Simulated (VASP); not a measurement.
# W2C2S in VASP: further runs, part 2 of 2

VASP 6.6.1.

### 4 Single point, PBE

File INCAR:

```
  ALGO = Normal
  DIPOL = 0.5 0.5 0.482
  EDIFF = 1E-6
  ENCUT = 520
  GGA = PE
  GGA_COMPAT = F
  IDIPOL = 3
  ISIF = 2
  ISMEAR = -1
  LASPH = T
  LCHARG = F
  LDIPOL = T
  LREAL = F
  LWAVE = F
  NBANDS = 29
  NELM = 120
  NELMDL = -8
  PREC = Accurate
  SIGMA = 0.1
```

File KPOINTS:

```
k-points
0
Gamma
  7 7 1
```

File POSCAR:

```
W2C2S
1.0
    2.9065000000      0.0000000000      0.0000000000
   -1.4532500000      2.5171030000      0.0000000000
    0.0000000000      0.0000000000     19.2549000000
W C S
2 2 1
Direct
    0.0000000000      0.0000000000      0.3219959595
    0.0000000000      0.0000000000      0.4693143044
    0.6666666667      0.3333333333      0.3956551319
    0.6666666667      0.3333333333      0.5429734769
    0.6666666667      0.3333333333      0.6780040405
```

Potentials or basis: VASP PAW PBE potentials, release 64 (W_sv, C, S).

Command:

```sh
$ cat potpaw_PBE.64/W_sv/POTCAR potpaw_PBE.64/C/POTCAR potpaw_PBE.64/S/POTCAR > POTCAR
$ mpirun -np 1 vasp_std > vasp.out
```

OUTCAR:

```text
EDIFF = 1E-6
   ENCUT = 520
   GGA = PE
   ISIF = 2
   ISMEAR = -1
   LASPH = T
   LREAL = F
   NELM = 120
   NELMDL = -8
   PREC = Accurate

 ion  position               nearest neighbor table
   1  0.000  0.000  0.322-   3 2.20   3 2.20   3 2.20   2 2.84
   2  0.000  0.000  0.469-   3 2.20   4 2.20   3 2.20   4 2.20   3 2.20   4 2.20   1 2.84
   3  0.667  0.333  0.396-   1 2.20   1 2.20   2 2.20   2 2.20   1 2.20   2 2.20
   4  0.667  0.333  0.543-   2 2.20   2 2.20   2 2.20
   5  0.667  0.333  0.678-

  LATTYP: Found a hexagonal cell.
 ALAT       =     2.9065000000
 C/A-ratio  =     6.6247720626

  Lattice vectors:

 A1 = (   2.9065000000,   0.0000000000,   0.0000000000)
 A2 = (  -1.4532500000,   2.5171030000,   0.0000000000)
 A3 = (   0.0000000000,   0.0000000000,  19.2549000000)

Analysis of symmetry for initial positions (statically):
=====================================================================
 Subroutine PRICEL returns:
 Original cell was already a primitive cell.

 Routine SETGRP: Setting up the symmetry group for a
 hexagonal supercell.

 Subroutine GETGRP returns: Found  6 space group operations
 (whereof  6 operations were pure point group operations)
 out of a pool of 24 trial point group operations.

The static configuration has the point symmetry C_3v.

Analysis of symmetry for dynamics (positions and initial velocities):
=====================================================================
 Subroutine PRICEL returns:
 Original cell was already a primitive cell.

 Routine SETGRP: Setting up the symmetry group for a
 hexagonal supercell.

 Subroutine GETGRP returns: Found  6 space group operations
 (whereof  6 operations were pure point group operations)
 out of a pool of 24 trial point group operations.

The dynamic configuration has the point symmetry C_3v.

 Subroutine INISYM returns: Found  6 space group operations
 (whereof  6 operations are pure point group operations),
 and found     1 'primitive' translations

----------------------------------------------------------------------------------------

                                     Primitive cell

  volume of cell :     140.8681

  direct lattice vectors                    reciprocal lattice vectors
     2.906500000  0.000000000  0.000000000     0.344056425  0.198641057  0.000000000
    -1.453250000  2.517103000  0.000000000     0.000000000  0.397282114  0.000000000
     0.000000000  0.000000000 19.254900000     0.000000000  0.000000000  0.051934832

  length of vectors
     2.906500000  2.906500142 19.254900000     0.397282133  0.397282114  0.051934832

  position of ions in fractional coordinates (direct lattice)
     0.000000000  0.000000000  0.321995960
     0.000000000  0.000000000  0.469314304
     0.666666667  0.333333333  0.395655132
     0.666666667  0.333333333  0.542973477
     0.666666667  0.333333333  0.678004040

  ion indices of the primitive-cell ions
   primitive index   ion index
                 1           1
                 2           2
                 3           3
                 4           4
                 5           5

[... 29 lines left out ...]
  0.142857  0.000000  0.000000      6.000000
  0.285714  0.000000  0.000000      6.000000
  0.428571  0.000000  0.000000      6.000000
  0.142857  0.142857  0.000000      6.000000
  0.285714  0.142857  0.000000     12.000000
  0.428571  0.142857  0.000000      6.000000
  0.285714  0.285714  0.000000      6.000000
   k-points           NKPTS =      8   k-points in BZ     NKDIM =      8   number of bands    NBANDS=     29
   number of dos      NEDOS =    301   number of ions     NIONS =      5
   total plane-waves  NPLWV =  82944
   dimension x,y,z NGX =    24 NGY =   24 NGZ =  144
   dimension x,y,z NGXF=    48 NGYF=   48 NGZF=  288
   ions per type =               2   2   1
   NGX,Y,Z   is equivalent  to a cutoff of  13.73, 13.73, 12.43 a.u.
   NGXF,Y,Z  is equivalent  to a cutoff of  27.46, 27.46, 24.87 a.u.
 SYSTEM =  unknown system
   PREC   = accura    normal or accurate (medium, high low for compatibility)
   ISTART =      0    job   : 0-new  1-cont  2-samecut
   ICHARG =      2    charge: 1-file 2-atom 10-const
   ISPIN  =      1    spin polarized calculation?
   LNONCOLLINEAR =      F non collinear calculations
   LSORBIT =      F    spin-orbit coupling
   LASPH  =      T    aspherical Exc in radial PAW
   ENCUT  =  520.0 eV  38.22 Ry    6.18 a.u.   5.40  5.40 35.80*2*pi/ulx,y,z
   NELM   =    120;   NELMIN=  2; NELMDL= -8     # of ELM steps
   EDIFF  = 0.1E-05   stopping-criterion for ELM
   LREAL  =      F    real-space projection
   EDIFFG = 0.1E-04   stopping-criterion for IOM
   NSW    =      0    number of steps for IOM
   IBRION =     -1    ionic relax: 0-MD 1-quasi-New 2-CG
   NFREE  =      0    steps in history (QN), initial steepest desc. (CG)
   ISIF   =      2    stress and relaxation
   ISYM   =      2    0-nonsym 1-usesym 2-fastsym
   POTIM  = 0.5000    time-step for ionic-motion
   TEBEG  =    0.0;   TEEND  =   0.0 temperature during run
   PSTRESS=    0.0 pullay stress
   NELECT =      42.0000    total number of electrons
   NUPDOWN=      -1.0000    fix difference up-down
   EMIN   =  10.00;   EMAX   =-10.00  energy-range for DOS
   EFERMI =   0.00;   METHOD = LEGACY
   ISMEAR =    -1;   SIGMA  =   0.10  broadening in eV -4-tet -1-fermi 0-gaus
   EFERMI_NEDOS =   21; number of points for ismear=-14 and -15
   IALGO  =     38    algorithm
   IMIX   =      4    mixing-type and parameters
     AMIX     =   0.40;   BMIX     =  1.00
     AMIX_MAG =   1.60;   BMIX_MAG =  1.00
  volume/ion in A,a.u.               =      28.17       190.12
  Fermi-wavevector in a.u.,A,eV,Ry     =   1.093672  2.066740 16.274177  1.196118
  Thomas-Fermi vector in A             =   2.229962
   LORBIT       =      0    0 simple, 1 ext, 2 COOP (PROOUT), +10 PAW based schemes
   GGA     = PE    functional components
   LHFCALC =     F    Hartree Fock is set to
   AEXX    =    0.0000 exact exchange contribution
   IVDW    =     0    specifies the selected vdW correction
   LEPSILON=     F    determine dielectric tensor
   LRPA    =     F    only Hartree local field effects (RPA)
 non-spin polarized calculation
  energy-cutoff  :      520.00
  volume of cell :      140.87
 maximum number of plane-waves:      3875
 NGX is ok and might be reduce to    24

 dipolmoment           0.000000      0.000000     -0.032256 electrons x Angstroem

 number of electron      41.9999999 magnetization

 dipolmoment           0.000000      0.000000      0.031342 electrons x Angstroem

 Free energy of the ion-electron system (eV)
  ---------------------------------------------------
  ext. energy  EPLUGINS =         0.00000000
  ---------------------------------------------------
  free energy    TOTEN  =       -43.26859585 eV

  energy without entropy =      -43.17614673  energy(sigma->0) =      -43.22237129

 E-fermi :   0.8625     XC(G=0):  -6.6788

 val. band max:        0.8354649665   @ k =   0.2857   0.1429   0.0000
 cond. band min:       0.9600190354   @ k =   0.4286   0.0000   0.0000
 fundamental gap:      0.1245540689
 Fermi energy:         0.8624534483

 k-point     1 :       0.0000    0.0000    0.0000
  band No.  band energies     occupation
      1     -73.1727      2.00000
      2     -72.7220      2.00000
      3     -37.6069      2.00000
      4     -36.9564      2.00000
      5     -36.9242      2.00000
      6     -36.9242      2.00000
[... 245 lines left out ...]
     28       7.1659      0.00000
     29       7.6876      0.00000

------------------------ aborting loop because EDIFF is reached ----------------------------------------

 vacuum level on the upper side and lower side of the slab       (xc-potential included)         0.085        -0.638

  FORCE on cell =-STRESS in cart. coord.  units (eV):
  Direction    XX          YY          ZZ          XY          YZ          ZX
  --------------------------------------------------------------------------------------
  -------------------------------------------------------------------------------------
  Total       -3.6168041     -3.6168046    -10.3676869      0.0000000      0.0000000      0.0000000
  in kB      -41.1360877    -41.1360930   -117.9179369      0.0000000      0.0000000      0.0000000
  external PRESSURE =     -66.7300392 kB  Pullay stress =       0.0000000 kB

 VOLUME and BASIS-vectors are now :
 -----------------------------------------------------------------------------
  energy-cutoff  :      520.00
  volume of cell :      140.87
      direct lattice vectors                 reciprocal lattice vectors
     2.906500000  0.000000000  0.000000000     0.344056425  0.198641057  0.000000000
    -1.453250000  2.517103000  0.000000000     0.000000000  0.397282114  0.000000000
     0.000000000  0.000000000 19.254900000     0.000000000  0.000000000  0.051934832

 POSITION                                       TOTAL-FORCE (eV/Angst)
 -----------------------------------------------------------------------------------
      0.00000      0.00000      6.20000        -0.000000     -0.000000      0.761887
      0.00000      0.00000      9.03660        -0.000000     -0.000000      4.152500
      1.45325      0.83903      7.61830         0.000000     -0.000000     -1.192093
      1.45325      0.83903     10.45490         0.000000      0.000000     -1.961080
      1.45325      0.83903     13.05490        -0.000000      0.000000     -1.761214
 -----------------------------------------------------------------------------------
    total drift:                               -0.000000      0.000001      0.000192

  FREE ENERGIE OF THE ION-ELECTRON SYSTEM (eV)
  ---------------------------------------------------
  free  energy   TOTEN  =       -43.2685958524 eV

  energy  without entropy=      -43.1761467327  energy(sigma->0) =      -43.22237129

 vacuum level on the upper side and lower side of the slab         6.434         5.670
```

OSZICAR:

```text
N       E                     dE             d eps       ncg     rms          rms(c)
DAV:   1     0.416048776028E+03    0.41605E+03   -0.24037E+04   528   0.134E+03
DAV:   2    -0.238193289187E+02   -0.43987E+03   -0.42946E+03   552   0.385E+02
DAV:   3    -0.484315190231E+02   -0.24612E+02   -0.23831E+02   598   0.880E+01
[... 23 lines left out ...]
DAV:  27    -0.432685808147E+02   -0.23975E-04   -0.81396E-06   444   0.146E-02    0.276E-03
DAV:  28    -0.432685864437E+02   -0.56291E-05   -0.15082E-06   377   0.521E-03    0.390E-03
DAV:  29    -0.432685911803E+02   -0.47366E-05   -0.10404E-06   377   0.634E-03    0.123E-03
DAV:  30    -0.432685952059E+02   -0.40256E-05   -0.26714E-07   357   0.218E-03    0.112E-03
DAV:  31    -0.432685958524E+02   -0.64655E-06   -0.48456E-08   325   0.100E-03
   1 F= -.43268596E+02 E0= -.43222371E+02  d E =-.924491E-01
```

stdout:

```text
POSCAR found type information on POSCAR W C S
 POSCAR found :  3 types and       5 ions
 scaLAPACK will be used
 LDA part: xc-table for (Slater+PW92), standard interpolation
 POSCAR, INCAR and KPOINTS ok, starting setup
 FFT: planning ... GRIDC
 FFT: planning ... GRID_SOFT
 FFT: planning ... GRID
 WAVECAR not read
 entering main loop
```

Wall time 90 s (1 thread of Intel Xeon 8481C, shared host); peak memory 0.28 GiB.

Results:

| Quantity | Value |
| --- | --- |
| Free energy | -43.2686 eV |
| Largest force | 4.152 eV/Å |
| Band gap on the k mesh | zero (bands 21 and 22 overlap by 0.83 eV) |

Forces in eV/Å, atoms in the order of the input:
```
W    0.000  0.000  0.762
W    0.000  0.000  4.152
C    0.000  0.000 -1.192
C    0.000  0.000 -1.961
S    0.000  0.000 -1.761
```

Caveat: spin-orbit coupling is left out, which moves the levels of the heavy elements.

### 5 Summary

| cell | gap on the mesh (eV) | largest force (eV/Å) |
| --- | --- | --- |
| as given, atomic positions A | none | 4.74 |
| as given, atomic positions B | none | 5.08 |
| as given, atomic positions C | none | 4.15 |

Alike in all rows: task single point; level PBE; potentials or basis VASP PAW PBE potentials, release 64 (W_sv, C, S); no spin polarisation; k mesh 7 × 7 × 1; cutoff (eV) 520; smearing fermi-dirac 0.1 eV.

Caveats: spin-orbit coupling is left out, which moves the levels of the heavy elements.

Total energies depend on the potentials used, so only differences within one code and one set of settings carry meaning.

The gap in the log of VASP goes by the Fermi energy; the results here count the filled bands.